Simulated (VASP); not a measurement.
Runs of VASP 6.6.1 on Cr. The structure is that of space group Fm-3m (No. 225), or close to it. The cells are those of the table. 

| task | cell | k mesh | cutoff (eV) | gap on the mesh (eV) | pressure (GPa) | relaxed volume (Å³/atom) |
| --- | --- | --- | --- | --- | --- | --- |
| relaxation of cell and atoms | relaxed from a = 2.602 Å, angles 60.0°, 1 atom | 8 × 8 × 8 | 600 | none | -0.4 | 11.50 |
| relaxation of cell and atoms | relaxed from a = 2.535 Å, angles 60.0°, 1 atom | 26 × 26 × 26 | 600 | none | 0.0 | (a) |
| single point | a = 2.530 Å, angles 60.0°, 1 atom | 26 × 26 × 26 | 520 | none | -0.5 | - |
| single point | a = 2.535 Å, angles 60.0°, 1 atom | 8 × 8 × 8 | 520 | none | -0.5 | - |

Alike in all rows: level PBEsol; potentials or basis VASP PAW PBE potentials, release 64 (Cr_pv); no spin polarisation; smearing gaussian 0.1 eV.

Task: Estimate the missing entries.

Result: (a) 11.43.

Caveats: some runs use coarse meshes; the PAW data sets were made with another functional, which shifts forces and pressure a little; the run has no spin polarisation.

A gap of «none» marks levels without a gap at the run's occupations.

Wall-clock times: PBEsol single point (2 runs), 3.8 to 29 s each; PBEsol cell relaxation (2 runs), 12 to 60 s each. They ran on one MPI rank of Intel Xeon Platinum 8559C (Emerald Rapids). Launch command: `mpirun -np 1 vasp_std > vasp.out`. The times give a sense of scale, and aren't a controlled comparison. The hosts were shared with other jobs, which can slow a run.
